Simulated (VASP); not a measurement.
Set up this calculation in VASP 6.6.1, as the native input.

```yaml
Task: single point
Functional: r2SCAN
Potentials_or_basis: VASP PAW PBE potentials, release 64 (Al, Ga_d, N)
Cutoff: 520 eV
k_mesh: 6 × 8 × 4
Occupations: gaussian, width 0.05 eV
Spin: no spin polarisation
Dipole_correction: no
Further_INCAR_settings: ALGO = Normal; EDIFF = 1e-06; NBANDS = 41
```

The system is AlGa3N4.

```
CELL_PARAMETERS angstrom
5.13892 0.00000 0.00002
0.00000 3.16341 0.00000
-0.00369 0.00000 5.47699
ATOMIC_POSITIONS crystal
Al 0.00058 0.50046 0.66730
Ga 0.49917 0.49942 0.33506
Ga 0.49925 0.00474 0.83146
Ga 0.99986 0.99560 0.16619
N 0.11941 0.49652 0.34060
N 0.11733 0.00046 0.82593
N 0.62024 0.99955 0.16619
N 0.63175 0.50377 0.66727
```

This cell differs from its parent crystal: atoms displaced along a vibrational mode.

One way to write it, as run:

POSCAR

```
AlGa3N4
1.0
    5.1389202019      0.0000000000      0.0000171885
    0.0000000000      3.1634143063      0.0000000000
   -0.0036943786      0.0000000000      5.4769945779
Al Ga N
1 3 4
Direct
    0.0005828853      0.5004566900      0.6672982354
    0.4991712869      0.4994213286      0.3350606988
    0.4992511917      0.0047417121      0.8314570704
    0.9998609984     -0.0044003373      0.1661913851
    0.1194130440      0.4965192658      0.3406010344
    0.1173310426      0.0004611536      0.8259310373
    0.6202395499     -0.0004528751      0.1661937141
    0.6317500112      0.5037739355      0.6672678245
```

INCAR.step1

```
SYSTEM = AlGa3N4
ALGO = Normal ; EDIFF = 1E-4
ENCUT = 520 ; GGA = PE
ISMEAR = 0 ; LASPH = .TRUE.
LCHARG = .FALSE. ; LREAL = .FALSE.
LWAVE = .TRUE. ; NBANDS = 41
NELM = 60 ; PREC = Accurate
SIGMA = 0.05
```

INCAR.step2

```
SYSTEM = AlGa3N4
ALGO = Normal ; EDIFF = 1E-6
ENCUT = 520 ; ISIF = 2
ISMEAR = 0 ; ISTART = 1
LASPH = .TRUE. ; LCHARG = .FALSE.
LMIXTAU = .TRUE. ; LREAL = .FALSE.
LWAVE = .FALSE. ; METAGGA = R2SCAN
NBANDS = 41 ; NELM = 60
PREC = Accurate ; SIGMA = 0.05
```

KPOINTS

```
k-points
0
G
  6 8 4
  0 0 0
```

Potentials or basis: VASP PAW PBE potentials, release 64 (Al, Ga_d, N).

Command:

```console
$ cat potpaw_PBE.64/Al/POTCAR potpaw_PBE.64/Ga_d/POTCAR potpaw_PBE.64/N/POTCAR > POTCAR
$ cp INCAR.step1 INCAR
$ mpirun -np 1 vasp_std > vasp.out
$ cp INCAR.step2 INCAR
$ mpirun -np 1 vasp_std > vasp.out
```

It gave:

```json
{
  "Pressure": "0.8 GPa",
  "Largest force": "0.087 eV/Å",
  "Band gap on the k mesh": "2.88 eV"
}
```

Caveat: the cell differs from its parent crystal (atoms displaced along a vibrational mode); the PAW data sets were made with another functional, which shifts forces and pressure a little.

It took 9 min on 1 thread of Intel(R) Xeon(R) 6975P-C (Granite Rapids), on a shared host, peak memory 0.4 GiB.
